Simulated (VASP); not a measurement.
# HgTe (P3_121) in VASP: further runs, part 2 of 2

VASP 6.6.1. Earlier steps stand in the parts before.

### Step 5. Single point, PBE

This run uses another cell than the first one, of 36.69 Å³/atom, 1.125 times its volume.

The input, INCAR:

```
SYSTEM = HgTe
  ALGO = Normal
  EDIFF = 1E-6
  ENCUT = 520
  GGA = PE
  ISIF = 2
  ISMEAR = 0
  LASPH = .TRUE.
  LCHARG = .FALSE.
  LREAL = .FALSE.
  LWAVE = .FALSE.
  NBANDS = 36
  NELM = 100
  PREC = Accurate
  SIGMA = 0.02
```

The input, KPOINTS:

```
k-points
0
G
  3 3 1
  0 0 0
```

The input, POSCAR:

```
HgTe
1.0
    4.9667564475      0.0000000000      0.0000000000
   -2.4833782238      4.3013372580      0.0000000000
    0.0000000000      0.0000000000     10.3047425148
Hg Te
3 3
Direct
    0.2775572053      0.2775572053      0.0000000000
    0.0000000000      0.7224427947      0.6666666667
    0.7224427947      0.0000000000      0.3333333333
    0.5137683138      0.5137683138      0.5000000000
    0.0000000000      0.4862316862      0.1666666667
    0.4862316862      0.0000000000      0.8333333333
```

Command:

```bash
$ cat potpaw_PBE.64/Hg/POTCAR potpaw_PBE.64/Te/POTCAR > POTCAR
$ mpirun -np 1 vasp_std > vasp.out
```

Wall time 34 s (1 thread of Intel Xeon Platinum 8488C (Sapphire Rapids), shared host); peak memory 0.33 GiB.

It converged, with:

```
Free energy            : -10.4231 eV
Pressure               : 0.1 GPa
Largest force          : 0.040 eV/Å
Band gap on the k mesh : 1.01 eV, direct
```

Forces on the atoms (eV/Å):
```
Hg   0.001  0.003  0.000
Hg   0.001 -0.003  0.000
Hg  -0.003  0.000  0.000
Te  -0.020 -0.035  0.000
Te  -0.020  0.035  0.000
Te   0.040  0.000  0.000
```

Levels at points of the mesh, in eV from the valence-band top:
| k point | band 24 | band 25 | band 26 | band 27 | band 28 | band 29 | band 30 | band 31 |
| --- | --- | --- | --- | --- | --- | --- | --- | --- |
| (0.00, 0.00, 0.00) | -1.23 | -0.14 | -0.14 | 0.00 | 1.01 | 2.25 | 2.25 | 2.99 |

Caveat: the k points lie up to 0.61 Å⁻¹ apart; spin-orbit coupling is left out, which moves the levels of the heavy elements. A hybrid or GW would open this gap; PBE tends to underestimate it.

### Step 6. Single point, PBE

This run uses another cell than the first one, of 35.48 Å³/atom, 1.088 times its volume.

The input, INCAR:

```
SYSTEM = HgTe
  ALGO = Normal
  EDIFF = 1E-6
  ENCUT = 520
  GGA = PE
  ISIF = 2
  ISMEAR = 0
  LASPH = .TRUE.
  LCHARG = .TRUE.
  LELF = .TRUE.
  LREAL = .FALSE.
  LVHAR = .TRUE.
  LWAVE = .FALSE.
  NBANDS = 36
  NELM = 60
  PREC = Accurate
  SIGMA = 0.02
```

The input, KPOINTS:

```
k-points
0
G
  3 3 2
  0 0 0
```

The input, POSCAR:

```
HgTe
1.0
    4.9018632603      0.0000000000      0.0000000000
   -2.4509316301      4.2451381093      0.0000000000
    0.0000000000      0.0000000000     10.2293470082
Hg Te
3 3
Direct
    0.2884615070      0.2884615070      0.0000000000
    0.0000000000      0.7115384930      0.6666666667
    0.7115384930      0.0000000000      0.3333333333
    0.5037840684      0.5037840684      0.5000000000
    0.0000000000      0.4962159316      0.1666666667
    0.4962159316      0.0000000000      0.8333333333
```

Potentials or basis: VASP PAW PBE potentials, release 64 (Hg, Te).

Command:

```bash
$ cat potpaw_PBE.64/Hg/POTCAR potpaw_PBE.64/Te/POTCAR > POTCAR
$ mpirun -np 1 vasp_std > vasp.out
```

OUTCAR:

```text
SYSTEM = HgTe
   EDIFF = 1E-6
   ENCUT = 520
   GGA = PE
   ISIF = 2
   ISMEAR = 0
   LASPH = .TRUE.
   LREAL = .FALSE.
   NELM = 60
   PREC = Accurate

 ion  position               nearest neighbor table
   1  0.288  0.288  0.000-   6 2.72   5 2.72   6 3.54   5 3.54
   2  0.000  0.712  0.667-   6 2.72   4 2.72   6 3.54   4 3.54
   3  0.712  0.000  0.333-   5 2.72   4 2.72   5 3.54   4 3.54
   4  0.504  0.504  0.500-   3 2.72   2 2.72   3 3.54   2 3.54
   5  0.000  0.496  0.167-   3 2.72   1 2.72   3 3.54   1 3.54
   6  0.496  0.000  0.833-   2 2.72   1 2.72   2 3.54   1 3.54

  LATTYP: Found a hexagonal cell.
 ALAT       =     4.9018632603
 C/A-ratio  =     2.0868283069

  Lattice vectors:

 A1 = (   4.9018632603,   0.0000000000,   0.0000000000)
 A2 = (  -2.4509316301,   4.2451381093,   0.0000000000)
 A3 = (   0.0000000000,   0.0000000000,  10.2293470082)

Analysis of symmetry for initial positions (statically):
=====================================================================
 Subroutine PRICEL returns:
 Original cell was already a primitive cell.

 Routine SETGRP: Setting up the symmetry group for a
 hexagonal supercell.

 Subroutine GETGRP returns: Found  6 space group operations
 (whereof  2 operations were pure point group operations)
 out of a pool of 24 trial point group operations.

The static configuration has the point symmetry C_2 .
 The point group associated with its full space group is D_3 .

Analysis of symmetry for dynamics (positions and initial velocities):
=====================================================================
 Subroutine PRICEL returns:
 Original cell was already a primitive cell.

 Routine SETGRP: Setting up the symmetry group for a
 hexagonal supercell.

 Subroutine GETGRP returns: Found  6 space group operations
 (whereof  2 operations were pure point group operations)
 out of a pool of 24 trial point group operations.

The dynamic configuration has the point symmetry C_2 .
 The point group associated with its full space group is D_3 .

 Subroutine INISYM returns: Found  6 space group operations
 (whereof  2 operations are pure point group operations),
 and found     1 'primitive' translations

----------------------------------------------------------------------------------------

                                     Primitive cell

  volume of cell :     212.8634

  direct lattice vectors                    reciprocal lattice vectors
     4.901863260  0.000000000  0.000000000     0.204004059  0.117781798  0.000000000
    -2.450931630  4.245138109  0.000000000     0.000000000  0.235563596  0.000000000
     0.000000000  0.000000000 10.229347008     0.000000000  0.000000000  0.097757951

  length of vectors
     4.901863260  4.901863260 10.229347008     0.235563596  0.235563596  0.097757951

  position of ions in fractional coordinates (direct lattice)
     0.288461507  0.288461507  0.000000000
     0.000000000  0.711538493  0.666666667
     0.711538493  0.000000000  0.333333333
     0.503784068  0.503784068  0.500000000
     0.000000000  0.496215932  0.166666667
     0.496215932  0.000000000  0.833333333
[... 29 lines left out ...]
     0.000000000  0.000000000  0.000000000

 Subroutine IBZKPT returns following result:
 ===========================================

 Found      6 irreducible k-points:

 Following reciprocal coordinates:
            Coordinates               Weight
  0.000000  0.000000  0.000000      1.000000
  0.333333  0.000000  0.000000      6.000000
  0.333333  0.333333  0.000000      2.000000
  0.000000  0.000000  0.500000      1.000000
  0.333333  0.000000  0.500000      6.000000
  0.333333  0.333333  0.500000      2.000000
   k-points           NKPTS =      6   k-points in BZ     NKDIM =      6   number of bands    NBANDS=     36
   number of dos      NEDOS =    301   number of ions     NIONS =      6
   total plane-waves  NPLWV = 103680
   dimension x,y,z NGX =    36 NGY =   36 NGZ =   80
   dimension x,y,z NGXF=    72 NGYF=   72 NGZF=  160
   ions per type =               3   3
   NGX,Y,Z   is equivalent  to a cutoff of  12.21, 12.21, 13.00 a.u.
   NGXF,Y,Z  is equivalent  to a cutoff of  24.42, 24.42, 26.00 a.u.
 SYSTEM =  HgTe
   PREC   = accura    normal or accurate (medium, high low for compatibility)
   ISTART =      0    job   : 0-new  1-cont  2-samecut
   ICHARG =      2    charge: 1-file 2-atom 10-const
   ISPIN  =      1    spin polarized calculation?
   LNONCOLLINEAR =      F non collinear calculations
   LSORBIT =      F    spin-orbit coupling
   LASPH  =      T    aspherical Exc in radial PAW
   ENCUT  =  520.0 eV  38.22 Ry    6.18 a.u.   9.11  9.11 19.02*2*pi/ulx,y,z
   NELM   =     60;   NELMIN=  2; NELMDL= -5     # of ELM steps
   EDIFF  = 0.1E-05   stopping-criterion for ELM
   LREAL  =      F    real-space projection
   EDIFFG = 0.1E-04   stopping-criterion for IOM
   NSW    =      0    number of steps for IOM
   IBRION =     -1    ionic relax: 0-MD 1-quasi-New 2-CG
   NFREE  =      0    steps in history (QN), initial steepest desc. (CG)
   ISIF   =      2    stress and relaxation
   ISYM   =      2    0-nonsym 1-usesym 2-fastsym
   POTIM  = 0.5000    time-step for ionic-motion
   TEBEG  =    0.0;   TEEND  =   0.0 temperature during run
   PSTRESS=    0.0 pullay stress
   NELECT =      54.0000    total number of electrons
   NUPDOWN=      -1.0000    fix difference up-down
   EMIN   =  10.00;   EMAX   =-10.00  energy-range for DOS
   EFERMI =   0.00;   METHOD = LEGACY
   ISMEAR =     0;   SIGMA  =   0.02  broadening in eV -4-tet -1-fermi 0-gaus
   EFERMI_NEDOS =   21; number of points for ismear=-14 and -15
   IALGO  =     38    algorithm
   IMIX   =      4    mixing-type and parameters
     AMIX     =   0.40;   BMIX     =  1.00
     AMIX_MAG =   1.60;   BMIX_MAG =  1.00
  volume/ion in A,a.u.               =      35.48       239.41
  Fermi-wavevector in a.u.,A,eV,Ry     =   1.036348  1.958414 14.612902  1.074018
  Thomas-Fermi vector in A             =   2.170735
   LORBIT       =      0    0 simple, 1 ext, 2 COOP (PROOUT), +10 PAW based schemes
   GGA     = PE    functional components
   LHFCALC =     F    Hartree Fock is set to
   AEXX    =    0.0000 exact exchange contribution
   IVDW    =     0    specifies the selected vdW correction
   LEPSILON=     F    determine dielectric tensor
   LRPA    =     F    only Hartree local field effects (RPA)
 non-spin polarized calculation
 Gauss-broadening in eV      SIGMA  =   0.02
  energy-cutoff  :      520.00
  volume of cell :      212.86
 maximum number of plane-waves:      5757
   NGX = 19   NGY = 19   NGZ = 39

 number of electron      53.9999997 magnetization

 Free energy of the ion-electron system (eV)
  ---------------------------------------------------
  ext. energy  EPLUGINS =         0.00000000
  ---------------------------------------------------
  free energy    TOTEN  =       -10.51039601 eV

  energy without entropy =      -10.51039601  energy(sigma->0) =      -10.51039601

 E-fermi :   2.4806     XC(G=0):  -8.6774

 val. band max:        2.3876522726   @ k =   0.0000   0.0000   0.5000
 cond. band min:       3.2978566962   @ k =   0.0000   0.0000   0.0000
 fundamental gap:      0.9102044237
 Fermi energy:         2.4805833075

 k-point     1 :       0.0000    0.0000    0.0000
  band No.  band energies     occupation
      1      -9.0838      2.00000
      2      -8.2527      2.00000
      3      -8.2527      2.00000
      4      -4.6179      2.00000
      5      -4.6179      2.00000
      6      -4.3473      2.00000
[... 223 lines left out ...]
     35       8.0198      0.00000
     36       8.0198      0.00000

------------------------ aborting loop because EDIFF is reached ----------------------------------------

  FORCE on cell =-STRESS in cart. coord.  units (eV):
  Direction    XX          YY          ZZ          XY          YZ          ZX
  --------------------------------------------------------------------------------------
  -------------------------------------------------------------------------------------
  Total        0.1138792      0.1138792      0.1407855      0.0000000      0.0000000      0.0000000
  in kB        0.8571447      0.8571447      1.0596623      0.0000000      0.0000000      0.0000000
  external PRESSURE =       0.9246506 kB  Pullay stress =       0.0000000 kB

 VOLUME and BASIS-vectors are now :
 -----------------------------------------------------------------------------
  energy-cutoff  :      520.00
  volume of cell :      212.86
      direct lattice vectors                 reciprocal lattice vectors
     4.901863260  0.000000000  0.000000000     0.204004059  0.117781798  0.000000000
    -2.450931630  4.245138109  0.000000000     0.000000000  0.235563596  0.000000000
     0.000000000  0.000000000 10.229347008     0.000000000  0.000000000  0.097757951

 POSITION                                       TOTAL-FORCE (eV/Angst)
 -----------------------------------------------------------------------------------
      0.70700      1.22456      0.00000         0.002497      0.004326      0.000000
     -1.74393      3.02058      6.81956         0.002497     -0.004326     -0.000000
      3.48786      0.00000      3.40978        -0.004995     -0.000000      0.000000
      1.23474      2.13863      5.11467        -0.018071     -0.031300      0.000000
     -1.21619      2.10651      1.70489        -0.018071      0.031300      0.000000
      2.43238      0.00000      8.52446         0.036142      0.000000     -0.000000
 -----------------------------------------------------------------------------------
    total drift:                               -0.000003     -0.000005      0.000000

  FREE ENERGIE OF THE ION-ELECTRON SYSTEM (eV)
  ---------------------------------------------------
  free  energy   TOTEN  =       -10.5103960141 eV

  energy  without entropy=      -10.5103960141  energy(sigma->0) =      -10.51039601
```

It took 47 s on 1 thread of Intel Xeon Platinum 8488C (Sapphire Rapids), shared host; peak memory 0.31 GiB.

What came out:

| Quantity | Value |
| --- | --- |
| Free energy | -10.5104 eV |
| Pressure | 0.1 GPa |
| Largest force | 0.036 eV/Å |
| Band gap on the k mesh | 0.91 eV, indirect (least direct gap 0.92 eV) |

Forces in eV/Å, atoms in the order of the input:
```
Hg   0.002  0.004  0.000
Hg   0.002 -0.004  0.000
Hg  -0.005  0.000  0.000
Te  -0.018 -0.031  0.000
Te  -0.018  0.031  0.000
Te   0.036  0.000  0.000
```

Caveat: the k points lie up to 0.49 Å⁻¹ apart; spin-orbit coupling is left out, which moves the levels of the heavy elements. A k mesh can miss the band edges.

### Step 7. The runs side by side

```csv
task,cell,k mesh,cutoff (eV),gap on the mesh (eV),pressure (GPa),largest force (eV/Å)
single point,"a = 4.655, b = 4.655, c = 10.423 Å, angles 90.0, 90.0, 120.0°, 6 atoms",6 × 6 × 4,520,0.63,1.2,0.18
single point,"a = 7.785, b = 7.785, c = 8.133 Å, angles 90.0, 90.0, 120.0°, 6 atoms",1 × 1 × 1,520,2.51,0.1,0.06
relaxation of cell and atoms,"relaxed from a = 4.655, b = 4.655, c = 10.423 Å, angles 90.0, 90.0, 120.0°, 6 atoms",1 × 1 × 1,600,2.48,0.0,0.01
single point,"a = 4.967, b = 4.967, c = 10.305 Å, angles 90.0, 90.0, 120.0°, 6 atoms",3 × 3 × 1,520,1.01,0.1,0.04
single point,"a = 4.902, b = 4.902, c = 10.229 Å, angles 90.0, 90.0, 120.0°, 6 atoms",3 × 3 × 2,520,0.91,0.1,0.04
```

Alike in all rows: level PBE; potentials or basis VASP PAW PBE potentials, release 64 (Hg, Te); no spin polarisation; smearing gaussian 0.02 eV.

Caveats: some runs use coarse meshes; spin-orbit coupling is left out, which moves the levels of the heavy elements; the volume moved by over 15 % at a fixed basis, so the end points are rough (some runs).

Absolute energies hang on the potentials; compare differences alone.
